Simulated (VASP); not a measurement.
Wanted: the native input for a VASP 6.6.1 run.

* Task: single point
* Functional: PBEsol
* Potentials or basis: VASP PAW PBE potentials, release 64 (Sn_d, O)
* Cutoff: 520 eV
* k mesh: 1 × 1 × 1, shifted
* Occupations: fermi-dirac, width 0.05 eV
* Spin: no spin polarisation
* Dipole correction: no
* Further INCAR settings: LREAL = Auto; ALGO = Normal; EDIFF = 1e-06; NBANDS = 357; ISYM = -1

The structure of Sn24O49 (a cell with a defect) lies in POSCAR:

```
Sn24O49
1.0
    9.5380920000      0.0000000000      0.0000000000
    0.0000000000      9.5380920000      0.0000000000
    0.0000000000      0.0000000000      9.6363030000
Sn O
24 49
Direct
    0.0038840000      0.0007250000      0.0013180000
    0.0011970000      0.9980410000      0.3358350000
    0.0052700000      0.9966460000      0.6685780000
    0.0040430000      0.4982360000      0.0023210000
    0.0025710000      0.4997470000      0.3359590000
    0.0059130000      0.4971370000      0.6685670000
    0.5021460000      0.9993340000      0.0011950000
    0.5036720000      0.9978650000      0.3348320000
    0.5047790000      0.9959960000      0.6685940000
    0.5141120000      0.4918380000      0.9930280000
    0.5014910000      0.5004320000      0.6685750000
    0.2551890000      0.2498710000      0.1710820000
    0.2520710000      0.2436230000      0.5040640000
    0.2557170000      0.2493210000      0.8366700000
    0.2461150000      0.7557550000      0.1685810000
    0.2535990000      0.7474560000      0.5012710000
    0.2544630000      0.7483260000      0.8358780000
    0.7536440000      0.2482550000      0.1685720000
    0.7564770000      0.2458980000      0.5030030000
    0.7560130000      0.2454380000      0.8341550000
    0.7520400000      0.7467200000      0.1660760000
    0.7526070000      0.7462090000      0.5004850000
    0.7582860000      0.7498390000      0.8330970000
    0.5100810000      0.4877990000      0.3441110000
    0.3555280000      0.5576050000      0.2146970000
    0.1579370000      0.1535860000      0.0030510000
    0.1544970000      0.1508710000      0.3353660000
    0.1559370000      0.1513840000      0.6715290000
    0.1589290000      0.6508410000      0.0038610000
    0.1404820000      0.6657250000      0.3380800000
    0.1578150000      0.6512310000      0.6686550000
    0.6554440000      0.1535130000      0.0015350000
    0.6558800000      0.1526760000      0.3358620000
    0.6599670000      0.1471220000      0.6681570000
    0.6705240000      0.6438630000      0.9950310000
    0.6549990000      0.6482660000      0.3336630000
    0.6572510000      0.6517210000      0.6685520000
    0.3536490000      0.3469380000      0.0034980000
    0.3580630000      0.3313660000      0.3421260000
    0.3502100000      0.3446580000      0.6686050000
    0.3362190000      0.8613690000      0.9990890000
    0.3510950000      0.8429390000      0.3332780000
    0.3506920000      0.8440940000      0.6684970000
    0.8492500000      0.3460180000      0.0012950000
    0.8484080000      0.3464450000      0.3356120000
    0.8547960000      0.3419370000      0.6690010000
    0.8510690000      0.8473930000      0.0017950000
    0.8483540000      0.8439760000      0.3340970000
    0.8505480000      0.8459650000      0.6656320000
    0.0996480000      0.4006330000      0.1704890000
    0.1027670000      0.4023090000      0.5007110000
    0.1023270000      0.4015420000      0.8367070000
    0.0963270000      0.9056430000      0.1685760000
    0.1029150000      0.9042310000      0.5020100000
    0.0977060000      0.8990240000      0.8351470000
    0.5990580000      0.4028510000      0.1685690000
    0.6046510000      0.3987910000      0.5089760000
    0.6031460000      0.3972840000      0.8281730000
    0.6013470000      0.9023250000      0.1666640000
    0.6003830000      0.8995940000      0.5004500000
    0.5995920000      0.8991290000      0.8364520000
    0.4073390000      0.0955150000      0.1690440000
    0.4055000000      0.0901410000      0.5033220000
    0.4099460000      0.0981170000      0.8335300000
    0.4442850000      0.6463000000      0.1225330000
    0.4070460000      0.5935490000      0.5030220000
    0.4083550000      0.5948610000      0.8341290000
    0.9055480000      0.0963660000      0.1685750000
    0.9075760000      0.0941400000      0.5024410000
    0.9077560000      0.0943230000      0.8347150000
    0.9063800000      0.5945510000      0.1681090000
    0.9037850000      0.5919530000      0.5036210000
    0.9117590000      0.5964040000      0.8338360000
```

One way to write it, as run:

INCAR

```
  PREC = Accurate
  ENCUT = 520
  EDIFF = 1E-6
  ISMEAR = -1
  SIGMA = 0.05
  LREAL = Auto
  LASPH = True
  NELM = 120
  ALGO = Normal
  ISIF = 2
  LWAVE = False
  LCHARG = True
  GGA = PS
  LELF = True
  LVHAR = True
  NBANDS = 357
  ISYM = -1
  GGA_COMPAT = False
```

KPOINTS

```
explicit points
1
Reciprocal
  0.25000000   0.25000000   0.25000000 1
```

Potentials or basis: VASP PAW PBE potentials, release 64 (Sn_d, O).

Command:

```sh
$ cat potpaw_PBE.64/Sn_d/POTCAR potpaw_PBE.64/O/POTCAR > POTCAR
$ mpirun -np 1 vasp_std > vasp.out
```

It gave:

* Pressure: 2.1 GPa
* Largest force: 0.230 eV/Å
* Band gap on the k mesh: 2.10 eV

Caveat: the PAW data sets were made with another functional, which shifts forces and pressure a little; spin-orbit coupling is left out, which moves the levels of the heavy elements.

Run time: 16 min on 1 thread of Intel Xeon 8259CL, with other jobs on the host, peak memory 0.83 GiB.
